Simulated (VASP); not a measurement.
## Ga2As5: single point with PBE

The system is Ga2As5.

```xyz
7
Lattice="0.0000 4.7868 4.7868 4.7868 0.0000 4.7868 4.7868 4.7868 0.0000" Properties=species:S:1:pos:R:3 pbc="T T T"
Ga    4.7868    4.7868    4.7868
Ga    0.0000    0.0000    0.0000
As    7.1802    7.1802    7.1802
As    1.5012    1.5012    1.5012
As    3.2855    3.2855    1.5012
As    3.2855    1.5012    3.2855
As    1.5012    3.2855    3.2855
```

The cell was generated, and may not be a known phase.

| Quantity | Value |
| --- | --- |
| Program | VASP 6.6.1 |
| Task | single point |
| Functional | PBE |
| Potentials or basis | VASP PAW PBE potentials, release 64 (Ga_d, As) |
| Cutoff | 500 eV |
| k mesh | 3 × 3 × 3 |
| Occupations | gaussian, width 0.2 eV |
| Spin | no spin polarisation |
| Dipole correction | no |
| Further INCAR settings | ALGO = Normal; EDIFF = 1e-06; NBANDS = 34 |

The pressure is -0.1 GPa and the largest force is 0.074 eV/Å. The band gap on the k mesh is zero (an odd number of electrons rules out a gap without spin polarisation).

Forces on the atoms (eV/Å):
```
Ga   0.000  0.000  0.000
Ga   0.000  0.000  0.000
As   0.000  0.000  0.000
As   0.042  0.042  0.042
As  -0.042 -0.042  0.042
As  -0.042  0.042 -0.042
As   0.042 -0.042 -0.042
```

Levels at points of the mesh, in eV from the Fermi level:
| k point | band 23 | band 24 | band 25 | band 26 | band 27 | band 28 | band 29 | band 30 |
| --- | --- | --- | --- | --- | --- | --- | --- | --- |
| (0.00, 0.00, 0.00) | -0.60 | -0.60 | -0.60 | -0.06 | 1.25 | 1.25 | 1.25 | 2.19 |

Run time: 59 s on 1 thread of Intel Xeon 8481C, with other jobs on the host, peak memory 0.33 GiB.

Caveat: the k points lie up to 0.38 Å⁻¹ apart, too coarse for converged energies and pressures of a metal; an odd number of electrons without spin polarisation forces a metal; a magnetic or distorted state may lie lower.
